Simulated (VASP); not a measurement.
# ZnCd3Se3S (P-6m2) in VASP: single point with PBE

Aim: the single point of ZnCd3Se3S with PBE.

Program: VASP 6.6.1. These are calculated values, not measurements. Logs are shortened: lines on timing, memory, paths and dates and some standing lists are left out, and cuts for length are marked.

## 1. The cell of the first run

The structure is hexagonal, space group P-6m2 (No. 187). The conventional cell has a = 5.002 Å, b = 5.002 Å, c = 10.333 Å, α = 90.00°, β = 90.00°, γ = 120.00°. Within 3.9 Å of Zn (site symmetry -6m2) lie 6 Cd at 2.89 Å and 6 Se at 3.87 Å. Within 3.9 Å of Cd (site symmetry -6m2) lie 3 Cd at 2.89 Å and 3 Zn at 2.89 Å and 6 Se at 3.87 Å. Cd (site symmetry -6m2) has 2 Se at 2.57 Å and 3 Zn at 2.89 Å and 3 Cd at 2.89 Å within 3.4 Å. Within 3.9 Å of Cd (site symmetry -6m2) lie 9 Se at 2.89 to 3.88 Å and 3 S at 2.89 Å. Se (site symmetry 3m) has 1 Cd at 2.57 Å and 1 Se at 2.59 Å within 3.4 Å. Se (site symmetry -6m2) has 2 Se at 2.59 Å and 3 S at 2.89 Å and 3 Cd at 2.89 Å within 3.4 Å. S (site symmetry -6m2) has 9 Se at 2.89 to 3.88 Å and 3 Cd at 2.89 Å within 3.9 Å.

The cell was generated, and may not be a known phase.

## 2. Single point, PBE

Contents of INCAR:

```
  PREC = Accurate
  ENCUT = 500
  EDIFF = 1E-6
  ISMEAR = 0
  SIGMA = 0.15
  LREAL = F
  LASPH = T
  NELM = 120
  ALGO = Normal
  ISIF = 2
  LWAVE = F
  LCHARG = F
  GGA = PE
  NBANDS = 46
  GGA_COMPAT = F
```

Contents of KPOINTS:

```
regular mesh
0
Gamma
  3 3 2
```

Contents of POSCAR:

```
ZnCd3Se3S
1.0
    5.0015217790     -0.0000000029      0.0000000000
   -2.5007608870      4.3314449197      0.0000000000
    0.0000000000      0.0000000000     10.3332520252
Zn Cd Se S
1 3 3 1
Direct
    0.6666666667      0.3333333333      0.0000000000
    0.0000000000      0.0000000000      0.0000000000
    0.3333333333      0.6666666667      0.0000000000
    0.0000000000      0.0000000000      0.5000000000
    0.3333333333      0.6666666667      0.2491919800
    0.3333333333      0.6666666667      0.7508080200
    0.3333333333      0.6666666667      0.5000000000
    0.6666666667      0.3333333333      0.5000000000
```

Potentials or basis: VASP PAW PBE potentials, release 64 (Zn, Cd, Se, S).

On the command line:

```sh
$ cat potpaw_PBE.64/Zn/POTCAR potpaw_PBE.64/Cd/POTCAR potpaw_PBE.64/Se/POTCAR potpaw_PBE.64/S/POTCAR > POTCAR
$ mpirun -np 1 vasp_std > vasp.out
```

OUTCAR:

```text
PREC = Accurate
   ENCUT = 500
   EDIFF = 1E-6
   ISMEAR = 0
   LREAL = F
   LASPH = T
   NELM = 120
   ISIF = 2
   GGA = PE

 ion  position               nearest neighbor table
   1  0.667  0.333  0.000-   3 2.89   2 2.89   3 2.89   2 2.89   2 2.89   3 2.89
   2  0.000  0.000  0.000-   1 2.89   3 2.89   1 2.89   3 2.89   1 2.89   3 2.89
   3  0.333  0.667  0.000-   5 2.57   6 2.57   1 2.89   2 2.89   1 2.89   2 2.89   2 2.89   1 2.89

   4  0.000  0.000  0.500-   7 2.89   8 2.89   8 2.89   7 2.89   8 2.89   7 2.89
   5  0.333  0.667  0.249-   3 2.57   7 2.59
   6  0.333  0.667  0.751-   3 2.57   7 2.59
   7  0.333  0.667  0.500-   5 2.59   6 2.59   4 2.89   4 2.89   4 2.89
   8  0.667  0.333  0.500-   4 2.89   4 2.89   4 2.89

  LATTYP: Found a hexagonal cell.
 ALAT       =     5.0015217790
 C/A-ratio  =     2.0660215994

  Lattice vectors:

 A1 = (   5.0015217790,  -0.0000000029,   0.0000000000)
 A2 = (  -2.5007608870,   4.3314449197,   0.0000000000)
 A3 = (   0.0000000000,   0.0000000000,  10.3332520252)

Analysis of symmetry for initial positions (statically):
=====================================================================
 Subroutine PRICEL returns:
 Original cell was already a primitive cell.

 Routine SETGRP: Setting up the symmetry group for a
 hexagonal supercell.

 Subroutine GETGRP returns: Found 12 space group operations
 (whereof 12 operations were pure point group operations)
 out of a pool of 24 trial point group operations.

The static configuration has the point symmetry D_3h.

Analysis of symmetry for dynamics (positions and initial velocities):
=====================================================================
 Subroutine PRICEL returns:
 Original cell was already a primitive cell.

 Routine SETGRP: Setting up the symmetry group for a
 hexagonal supercell.

 Subroutine GETGRP returns: Found 12 space group operations
 (whereof 12 operations were pure point group operations)
 out of a pool of 24 trial point group operations.

The dynamic configuration has the point symmetry D_3h.

 Subroutine INISYM returns: Found 12 space group operations
 (whereof 12 operations are pure point group operations),
 and found     1 'primitive' translations

----------------------------------------------------------------------------------------

                                     Primitive cell

  volume of cell :     223.8577
[... 86 lines left out ...]
   IBRION =     -1    ionic relax: 0-MD 1-quasi-New 2-CG
   NFREE  =      0    steps in history (QN), initial steepest desc. (CG)
   ISIF   =      2    stress and relaxation
   ISYM   =      2    0-nonsym 1-usesym 2-fastsym
   POTIM  = 0.5000    time-step for ionic-motion
   TEBEG  =    0.0;   TEEND  =   0.0 temperature during run
   PSTRESS=    0.0 pullay stress
   NELECT =      72.0000    total number of electrons
   NUPDOWN=      -1.0000    fix difference up-down
   EMIN   =  10.00;   EMAX   =-10.00  energy-range for DOS
   EFERMI =   0.00;   METHOD = LEGACY
   ISMEAR =     0;   SIGMA  =   0.15  broadening in eV -4-tet -1-fermi 0-gaus
   EFERMI_NEDOS =   21; number of points for ismear=-14 and -15
   IALGO  =     38    algorithm
   IMIX   =      4    mixing-type and parameters
     AMIX     =   0.40;   BMIX     =  1.00
     AMIX_MAG =   1.60;   BMIX_MAG =  1.00
  volume/ion in A,a.u.               =      27.98       188.83
  Fermi-wavevector in a.u.,A,eV,Ry     =   1.121661  2.119632 17.117812  1.258124
  Thomas-Fermi vector in A             =   2.258316
   LORBIT       =      0    0 simple, 1 ext, 2 COOP (PROOUT), +10 PAW based schemes
   GGA     = PE    functional components
   LHFCALC =     F    Hartree Fock is set to
   AEXX    =    0.0000 exact exchange contribution
   IVDW    =     0    specifies the selected vdW correction
   LEPSILON=     F    determine dielectric tensor
   LRPA    =     F    only Hartree local field effects (RPA)
 non-spin polarized calculation
 Gauss-broadening in eV      SIGMA  =   0.15
  energy-cutoff  :      500.00
  volume of cell :      223.86
 maximum number of plane-waves:      5718
   NGX = 19   NGY = 19   NGZ = 37

 number of electron      71.9999953 magnetization

 Free energy of the ion-electron system (eV)
  ---------------------------------------------------
  ext. energy  EPLUGINS =         0.00000000
  ---------------------------------------------------
  free energy    TOTEN  =       -15.46375010 eV

  energy without entropy =      -15.39950953  energy(sigma->0) =      -15.43162982

 E-fermi :   1.1081     XC(G=0):  -8.8371

 val. band max:        1.0830397894   @ k =   0.3333   0.3333   0.5000
 cond. band min:       1.3305904771   @ k =   0.3333  -0.0000   0.0000
 fundamental gap:      0.2475506877
 Fermi energy:         1.1080975735

 k-point     1 :       0.0000    0.0000    0.0000
  band No.  band energies     occupation
      1     -13.5081      2.00000
      2     -10.8222      2.00000
      3     -10.7094      2.00000
      4      -9.6810      2.00000
      5      -8.1773      2.00000
      6      -7.8276      2.00000
[... 283 lines left out ...]
     45       6.7463      0.00000
     46       7.7051      0.00000

------------------------ aborting loop because EDIFF is reached ----------------------------------------

  FORCE on cell =-STRESS in cart. coord.  units (eV):
  Direction    XX          YY          ZZ          XY          YZ          ZX
  --------------------------------------------------------------------------------------
  -------------------------------------------------------------------------------------
  Total        0.3068011      0.3068011      0.9345458     -0.0000000      0.0000000      0.0000000
  in kB        2.1958137      2.1958137      6.6886610     -0.0000000      0.0000000      0.0000000
  external PRESSURE =       3.6934294 kB  Pullay stress =       0.0000000 kB

 VOLUME and BASIS-vectors are now :
 -----------------------------------------------------------------------------
  energy-cutoff  :      500.00
  volume of cell :      223.86
      direct lattice vectors                 reciprocal lattice vectors
     5.001521779 -0.000000003  0.000000000     0.199939147  0.115434920  0.000000000
    -2.500760887  4.331444920  0.000000000     0.000000000  0.230869841  0.000000000
     0.000000000  0.000000000 10.333252025     0.000000000  0.000000000  0.096774955

 POSITION                                       TOTAL-FORCE (eV/Angst)
 -----------------------------------------------------------------------------------
      2.50076      1.44381      0.00000         0.000000     -0.000000      0.000000
      0.00000      0.00000      0.00000         0.000000     -0.000000      0.000000
      0.00000      2.88763      0.00000         0.000000     -0.000000      0.000000
      0.00000      0.00000      5.16663         0.000000     -0.000000      0.000000
      0.00000      2.88763      2.57496         0.000000     -0.000000      0.037973
      0.00000      2.88763      7.75829         0.000000     -0.000000     -0.037973
      0.00000      2.88763      5.16663         0.000000     -0.000000      0.000000
      2.50076      1.44381      5.16663        -0.000000      0.000000      0.000000
 -----------------------------------------------------------------------------------
    total drift:                               -0.000000      0.000000      0.000000

  FREE ENERGIE OF THE ION-ELECTRON SYSTEM (eV)
  ---------------------------------------------------
  free  energy   TOTEN  =       -15.4637500978 eV

  energy  without entropy=      -15.3995095346  energy(sigma->0) =      -15.43162982
```

stdout:

```text
POSCAR found type information on POSCAR ZnCdSeS
 POSCAR found :  4 types and       8 ions
 scaLAPACK will be used
 LDA part: xc-table for (Slater+PW92), standard interpolation
 POSCAR, INCAR and KPOINTS ok, starting setup
 FFT: planning ... GRIDC
 FFT: planning ... GRID_SOFT
 FFT: planning ... GRID
 WAVECAR not read
 entering main loop
```

Run time: 86 s. Hardware: 1 thread of Intel Xeon (Emerald Rapids), shared host; peak memory 0.33 GiB.

Results:

| Property | Result |
| --- | --- |
| Free energy | -15.4638 eV |
| Pressure | 0.4 GPa |
| Largest force | 0.038 eV/Å |
| Band gap on the k mesh | zero (bands 36 and 37 overlap by 0.16 eV) |

Forces in eV/Å, atoms in the order of the input:
```
Zn   0.000  0.000  0.000
Cd   0.000  0.000  0.000
Cd   0.000  0.000  0.000
Cd   0.000  0.000  0.000
Se   0.000  0.000  0.038
Se   0.000  0.000 -0.038
Se   0.000  0.000  0.000
S    0.000  0.000  0.000
```

Stress tensor (GPa, compression positive):
```
0.22 0.00 0.00
0.00 0.22 0.00
0.00 0.00 0.67
```

Levels at points of the mesh, in eV from the Fermi level:
| k point | band 32 | band 33 | band 34 | band 35 | band 36 | band 37 | band 38 | band 39 | band 40 | band 41 |
| --- | --- | --- | --- | --- | --- | --- | --- | --- | --- | --- |
| (0.00, 0.00, 0.00) | -0.62 | -0.60 | -0.60 | -0.46 | -0.46 | -0.22 | 0.88 | 2.23 | 2.54 | 2.54 |
| (0.00, 0.00, 0.50) | -0.94 | -0.93 | -0.93 | -0.26 | -0.08 | -0.08 | 1.40 | 2.06 | 2.34 | 2.54 |

Caveat: the k points lie up to 0.48 Å⁻¹ apart; semilocal functionals underestimate gaps, and a narrow one can read as zero.

The gap in the log of VASP goes by the Fermi energy; the results here count the filled bands.